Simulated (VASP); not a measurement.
# MoS2 (P-3m1) in VASP: a series of runs

MoS2 is run at these levels: PBE+D3(BJ); tasks: single point.

All numbers are computed with VASP 6.6.1; they aren't measurements. Logs are shortened: lines on timing, memory, paths and dates and some standing lists are left out, and cuts for length are marked.

**1. The cell of the first run**

The typed cell holds 6 atoms: a = 3.181 Å, b = 3.181 Å, c = 12.313 Å, α = 90.00°, β = 90.00°, γ = 120.00°.

**2. Single point, PBE+D3(BJ)**

File INCAR:

```
PREC = Accurate
ENCUT = 520
EDIFF = 1E-6
ISMEAR = 0
SIGMA = 0.05
LREAL = False
LASPH = True
NELM = 80
ALGO = Normal
ISIF = 2
LWAVE = False
LCHARG = False
GGA = PE
IVDW = 12
NBANDS = 35
```

File KPOINTS:

```
regular mesh
0
Gamma
  12 12 4
```

File POSCAR:

```
MoS2
1.0
    3.1808000000      0.0000000000      0.0000000000
   -1.5904000000      2.7546536043      0.0000000000
    0.0000000000      0.0000000000     12.3135000000
Mo S
2 4
Direct
    0.6666666667      0.3333333333      0.2501439769
    0.3333333333      0.6666666667      0.7498560231
    0.3333333333      0.6666666667      0.3795985159
    0.6666666667      0.3333333333      0.8793132861
    0.3333333333      0.6666666667      0.1206867139
    0.6666666667      0.3333333333      0.6204014841
```

Potentials or basis: VASP PAW PBE potentials, release 64 (Mo_sv, S).

Run with:

```sh
cat potpaw_PBE.64/Mo_sv/POTCAR potpaw_PBE.64/S/POTCAR > POTCAR
mpirun -np 1 vasp_std > vasp.out
```

OUTCAR:

```text
PREC = Accurate
   ENCUT = 520
   EDIFF = 1E-6
   ISMEAR = 0
   LREAL = False
   LASPH = True
   NELM = 80
   ISIF = 2
   GGA = PE
   IVDW = 12
 IVDW          = 12

 ion  position               nearest neighbor table
   1  0.667  0.333  0.250-   3 2.43   3 2.43   3 2.43   5 2.43   5 2.43   5 2.43
   2  0.333  0.667  0.750-   6 2.43   6 2.43   6 2.43   4 2.43   4 2.43   4 2.43
   3  0.333  0.667  0.380-   1 2.43   1 2.43   1 2.43
   4  0.667  0.333  0.879-   2 2.43   2 2.43   2 2.43
   5  0.333  0.667  0.121-   1 2.43   1 2.43   1 2.43
   6  0.667  0.333  0.620-   2 2.43   2 2.43   2 2.43

  LATTYP: Found a hexagonal cell.
 ALAT       =     3.1808000000
 C/A-ratio  =     3.8711959256

  Lattice vectors:

 A1 = (   3.1808000000,   0.0000000000,   0.0000000000)
 A2 = (  -1.5904000000,   2.7546536043,   0.0000000000)
 A3 = (   0.0000000000,   0.0000000000,  12.3135000000)

Analysis of symmetry for initial positions (statically):
=====================================================================
 Subroutine PRICEL returns:
 Original cell was already a primitive cell.

 Routine SETGRP: Setting up the symmetry group for a
 hexagonal supercell.

 Subroutine GETGRP returns: Found 12 space group operations
 (whereof 12 operations were pure point group operations)
 out of a pool of 24 trial point group operations.

The static configuration has the point symmetry D_3d.

Analysis of symmetry for dynamics (positions and initial velocities):
=====================================================================
 Subroutine PRICEL returns:
 Original cell was already a primitive cell.

 Routine SETGRP: Setting up the symmetry group for a
 hexagonal supercell.

 Subroutine GETGRP returns: Found 12 space group operations
 (whereof 12 operations were pure point group operations)
 out of a pool of 24 trial point group operations.

The dynamic configuration has the point symmetry D_3d.

 Subroutine INISYM returns: Found 12 space group operations
 (whereof 12 operations are pure point group operations),
 and found     1 'primitive' translations

----------------------------------------------------------------------------------------

                                     Primitive cell

  volume of cell :     107.8909

  direct lattice vectors                    reciprocal lattice vectors
[... 96 lines left out ...]
   LREAL  =      F    real-space projection
   EDIFFG = 0.1E-04   stopping-criterion for IOM
   NSW    =      0    number of steps for IOM
   IBRION =     -1    ionic relax: 0-MD 1-quasi-New 2-CG
   NFREE  =      0    steps in history (QN), initial steepest desc. (CG)
   ISIF   =      2    stress and relaxation
   ISYM   =      2    0-nonsym 1-usesym 2-fastsym
   POTIM  = 0.5000    time-step for ionic-motion
   TEBEG  =    0.0;   TEEND  =   0.0 temperature during run
   PSTRESS=    0.0 pullay stress
   NELECT =      52.0000    total number of electrons
   NUPDOWN=      -1.0000    fix difference up-down
   EMIN   =  10.00;   EMAX   =-10.00  energy-range for DOS
   EFERMI =   0.00;   METHOD = LEGACY
   ISMEAR =     0;   SIGMA  =   0.05  broadening in eV -4-tet -1-fermi 0-gaus
   EFERMI_NEDOS =   21; number of points for ismear=-14 and -15
   IALGO  =     38    algorithm
   IMIX   =      4    mixing-type and parameters
     AMIX     =   0.40;   BMIX     =  1.00
     AMIX_MAG =   1.60;   BMIX_MAG =  1.00
  volume/ion in A,a.u.               =      17.98       121.35
  Fermi-wavevector in a.u.,A,eV,Ry     =   1.283555  2.425566 22.415765  1.647512
  Thomas-Fermi vector in A             =   2.415800
   LORBIT       =      0    0 simple, 1 ext, 2 COOP (PROOUT), +10 PAW based schemes
   GGA     = PE    functional components
   LHFCALC =     F    Hartree Fock is set to
   AEXX    =    0.0000 exact exchange contribution
   IVDW    =    12    specifies the selected vdW correction
   LEPSILON=     F    determine dielectric tensor
   LRPA    =     F    only Hartree local field effects (RPA)
 non-spin polarized calculation
 Gauss-broadening in eV      SIGMA  =   0.05
  energy-cutoff  :      520.00
  volume of cell :      107.89
 maximum number of plane-waves:      2928
   NGX = 11   NGY = 11   NGZ = 45

 number of electron      51.9999998 magnetization

 Free energy of the ion-electron system (eV)
  ---------------------------------------------------
  ext. energy  EPLUGINS =         0.00000000
  ---------------------------------------------------
  free energy    TOTEN  =       -43.56991245 eV

  energy without entropy =      -43.56991245  energy(sigma->0) =      -43.56991245

 E-fermi :   7.5629     XC(G=0): -10.8230

 val. band max:        7.3502296334   @ k =   0.0000   0.0000   0.0000
 cond. band min:       8.2113650772   @ k =   0.1667   0.1667   0.0000
 fundamental gap:      0.8611354439
 Fermi energy:         7.5628830445

 k-point     1 :       0.0000    0.0000    0.0000
  band No.  band energies     occupation
      1     -54.1191      2.00000
      2     -54.1191      2.00000
      3     -28.2507      2.00000
      4     -28.2506      2.00000
      5     -28.0395      2.00000
      6     -28.0395      2.00000
[... 901 lines left out ...]
     34      10.1031      0.00000
     35      14.4144      0.00000

 [... further k-points ...]

------------------------ aborting loop because EDIFF is reached ----------------------------------------

 Edisp (eV)   -2.52392

 E8    (eV) :    -1.0179

  FORCE on cell =-STRESS in cart. coord.  units (eV):
  Direction    XX          YY          ZZ          XY          YZ          ZX
  --------------------------------------------------------------------------------------
  -------------------------------------------------------------------------------------
  Total      -3.30634    -3.30634    -4.75719     0.00000    -0.00000     0.00000
  in kB     -49.09906   -49.09906   -70.64411     0.00000    -0.00000     0.00000
  external pressure =      -56.28 kB  Pullay stress =        0.00 kB

 VOLUME and BASIS-vectors are now :
 -----------------------------------------------------------------------------
  energy-cutoff  :      520.00
  volume of cell :      107.89
      direct lattice vectors                 reciprocal lattice vectors
     3.180800000  0.000000000  0.000000000     0.314386318  0.181511025  0.000000000
    -1.590400000  2.754653604  0.000000000     0.000000000  0.363022051  0.000000000
     0.000000000  0.000000000 12.313500000     0.000000000  0.000000000  0.081211678

 POSITION                                       TOTAL-FORCE (eV/Angst)
 -----------------------------------------------------------------------------------
      1.59040      0.91822      3.08015        -0.000000      0.000000     -0.001067
     -0.00000      1.83644      9.23335         0.000000     -0.000000      0.001067
     -0.00000      1.83644      4.67419         0.000000      0.000000     -0.676139
      1.59040      0.91822     10.82742         0.000000      0.000000     -0.674055
     -0.00000      1.83644      1.48608        -0.000000     -0.000000      0.674055
      1.59040      0.91822      7.63931         0.000000      0.000000      0.676139
 -----------------------------------------------------------------------------------
    total drift:                               -0.000000      0.000000      0.000000

  FREE ENERGIE OF THE ION-ELECTRON SYSTEM (eV)
  ---------------------------------------------------
  free  energy   TOTEN  =       -46.0938316660 eV

  energy  without entropy=      -46.0938316660  energy(sigma->0) =      -46.09383167
```

stdout:

```text
POSCAR found type information on POSCAR MoS
 POSCAR found :  2 types and       6 ions
 scaLAPACK will be used
 LDA part: xc-table for (Slater+PW92), standard interpolation
 POSCAR, INCAR and KPOINTS ok, starting setup
 FFT: planning ... GRIDC
 FFT: planning ... GRID_SOFT
 FFT: planning ... GRID
 WAVECAR not read
 entering main loop
```

Run time: 4.5 min. Hardware: 1 thread of Oxide Virtual Turin-like, shared host; peak memory 0.32 GiB.

Results:

| Quantity | Value |
| --- | --- |
| Free energy | -46.0938 eV |
| Pressure | -5.6 GPa |
| Largest force | 0.676 eV/Å |
| Band gap on the k mesh | 0.86 eV (least direct gap 1.66 eV) |
| Dispersion energy per atom | -0.421 eV |

Forces on the atoms (eV/Å):
```
Mo   0.000  0.000 -0.001
Mo   0.000  0.000  0.001
S    0.000  0.000 -0.676
S    0.000  0.000 -0.674
S    0.000  0.000  0.674
S    0.000  0.000  0.676
```

Levels at points of the mesh, in eV from the valence-band top:
```
           k point  band 24  band 25  band 26  band 27  band 28  band 29
(0.00, 0.00, 0.00)    -1.14    -1.09     0.00     2.12     2.12     2.15
(0.50, 0.00, 0.00)    -1.38    -1.33    -1.20     1.66     1.71     2.00
(0.00, 0.00, 0.50)    -1.97    -0.25    -0.24     2.12     2.12     2.12
(0.50, 0.00, 0.50)    -1.50    -1.25    -1.25     1.68     1.68     2.16
```

Caveat: the cell stands under tension.

(Continued in part 2 of 2.)

The gap in the log of VASP goes by the Fermi energy; the results here count the filled bands.